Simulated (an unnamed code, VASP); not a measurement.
# One calculation of LaPt3, two programs

```
La Pt
1.0
     4.07450    0.00000    0.00000
     0.00000    4.07450    0.00000
     0.00000    0.00000    4.07450
La Pt
1 3
Direct
  0.00000 0.00000 0.00000
  0.00000 0.50000 0.50000
  0.50000 0.00000 0.50000
  0.50000 0.50000 0.00000
```

Alike in both runs: task single point; functional BLYP; k mesh 6 × 6 × 6; occupations fermi-dirac, width 0.1 eV; no spin polarisation.

|  | VASP | unnamed code |
| --- | --- | --- |
| version | VASP 6.6.1 | unnamed code |
| potentials or method | VASP PAW PBE potentials, release 64 (La, Pt), cutoff 500 eV | plane waves, PAW |
| valence electrons in the cell | 41 | 65 |

|  | VASP | unnamed code | unnamed code less VASP |
| --- | --- | --- | --- |
| pressure (GPa) | 36.5 | 35.7 | -0.81 |

VASP's potentials were made for PBE, not for BLYP. Both programs put the cell under a high pressure, so it lies far from rest at this level. VASP's potentials hold 41 valence electrons a cell and the unnamed code's 65, so a difference there can come from the potentials and not from the codes.

Spin-orbit coupling is off throughout.
